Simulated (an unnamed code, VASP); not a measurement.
## One calculation of Co, two programs

```
CELL_PARAMETERS angstrom
0.00000 1.76910 1.76910
1.76910 0.00000 1.76910
1.76910 1.76910 0.00000
ATOMIC_POSITIONS crystal
Co 0.00000 0.00000 0.00000
```

Alike in both runs: task relaxation of cell and atoms; functional PBEsol; k mesh 15 × 15 × 15; occupations fermi-dirac, width 0.05 eV; collinear spin.

|  | VASP | unnamed code |
| --- | --- | --- |
| version | VASP 6.6.1 | unnamed code |
| potentials or method | VASP PAW PBE potentials, release 64 (Co_sv) | plane waves (420 eV) with PAW, scalar-relativistic |
| plane-wave cutoff (eV) | 690 | 420 |
| valence electrons in the cell | 17 | 17 |

```csv
,VASP,unnamed code,unnamed code less VASP
net moment per atom (μB),1.63,1.64,+0.004
size of the moment on the site where the two differ most (μB),1.68,1.70,+0.012
relaxed volume (Å³/atom),10.41,10.44,+0.031
relaxed length of the cell vector where the two differ most in proportion (Å),2.451,2.453,+0.0025
```

VASP's potentials were made for PBE, not for PBEsol, and the unnamed code warns of the same on its side. Site moments also hang on the region over which each program counts them.
